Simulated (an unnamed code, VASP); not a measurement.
**CaPtSe2: VASP beside the unnamed code**

INCAR

```
SYSTEM = CaPtSe2
PREC = Accurate ; ENCUT = 520
EDIFF = 1E-6 ; ISMEAR = 0
SIGMA = 0.1 ; LREAL = .FALSE.
LASPH = .TRUE. ; NELM = 150
ALGO = Normal ; ISIF = 2
LWAVE = .FALSE. ; LCHARG = .TRUE.
ISPIN = 2 ; MAGMOM = 0 0 1 1 0 0 0 0
LORBIT = 11 ; LMAXMIX = 4
GGA = PE ; LELF = .TRUE.
LVHAR = .TRUE. ; NBANDS = 46
```

Contents of KPOINTS:

```
Automatic mesh
0
G
  6 6 2
  0 0 0
```

Contents of POSCAR:

```
CaPtSe2
1.0
    4.1247717642      0.0000000000      0.0000000000
   -2.0623858821      3.5721571326      0.0000000000
    0.0000000000      0.0000000000     12.1790415989
Ca Pt Se
2 2 4
Direct
    0.6666666667      0.3333333333      0.3650320342
    0.3333333333      0.6666666667      0.8650320342
    0.6666666667      0.3333333333      0.1069193397
    0.3333333333      0.6666666667      0.6069193397
    0.0000000000      0.0000000000      0.0099005881
    0.3333333333      0.6666666667      0.2115600380
    0.0000000000      0.0000000000      0.5099005881
    0.6666666667      0.3333333333      0.7115600380
```

Input for the unnamed code:

```yaml
crystal:
  lattice:
    - [4.1247717642, 0.0, 0.0]
    - [-2.0623858821, 3.5721571326, 0.0]
    - [0.0, 0.0, 12.1790415989]
  atoms:
    - { symbol: Ca, position: [0.6666666667, 0.3333333333, 0.3650320342] }
    - { symbol: Ca, position: [0.3333333333, 0.6666666667, 0.8650320342] }
    - { symbol: Pt, position: [0.6666666667, 0.3333333333, 0.1069193397], spin: 1.0 }
    - { symbol: Pt, position: [0.3333333333, 0.6666666667, 0.6069193397], spin: 1.0 }
    - { symbol: Se, position: [0.0, 0.0, 0.0099005881] }
    - { symbol: Se, position: [0.3333333333, 0.6666666667, 0.211560038] }
    - { symbol: Se, position: [0.0, 0.0, 0.5099005881] }
    - { symbol: Se, position: [0.6666666667, 0.3333333333, 0.711560038] }
basis:
  ecutwfc: 420
kpoints:
  mp_grid: { grid: [6, 6, 2] }
hamiltonian:
  xc: pbe
scf:
  occupations: { method: gaussian, width: 0.1 }
  lower_state_search: "off"
output:
  forces: true
  stress: true
  eigenvalues: true
  populations: true
magnetization:
  spin_polarized: true
```

Alike in both runs: task single point; functional PBE; k mesh 6 × 6 × 2; occupations gaussian, width 0.1 eV; collinear spin.

|  | VASP | unnamed code |
| --- | --- | --- |
| version | VASP 6.6.1 | unnamed code |
| potentials or method | VASP PAW PBE potentials, release 64 (Ca_sv, Pt, Se) | scalar-relativistic, plane waves, PAW |
| plane-wave cutoff (eV) | 520 | 420 |
| valence electrons in the cell | 64 | 120 |

|  | VASP | unnamed code | unnamed code less VASP |
| --- | --- | --- | --- |
| gap on the k mesh at the Fermi level (eV) | none | none | - |
| pressure (GPa) | 0.2 | 0.1 | -0.06 |
| traceless stress, the component that is largest in VASP (GPa) | -0.04 | -0.06 | -0.023 |
| rms of the force components (eV/Å) | 0.008 | 0.004 | -0.0039 |
| net moment per atom (μB) | 0.00 | 0.00 | 0.000 |

Atom by atom the forces differ by 0.006 eV/Å (rms over components). A gap of «none» marks a metal or a gap that the smearing closes. VASP's potentials hold 64 valence electrons a cell and the unnamed code's 120, so a difference there can come from the potentials and not from the codes. The unnamed code's warnings: seeded moment not kept.

Spin-orbit coupling is off throughout.

How long it took:

- unnamed code: 123 s of wall time on 1 thread of an Arm Neoverse N1, started by `dft run input.yaml --threads 1 --pin off --max-ram 2560MiB --backend cpu --events-out ev --progress --plain --runs-dir out`.

Each run was timed once on a shared host, so it is rough. A run may also have computed things that aren't shown. The unnamed code was a development build. These times show the scale of the cost.
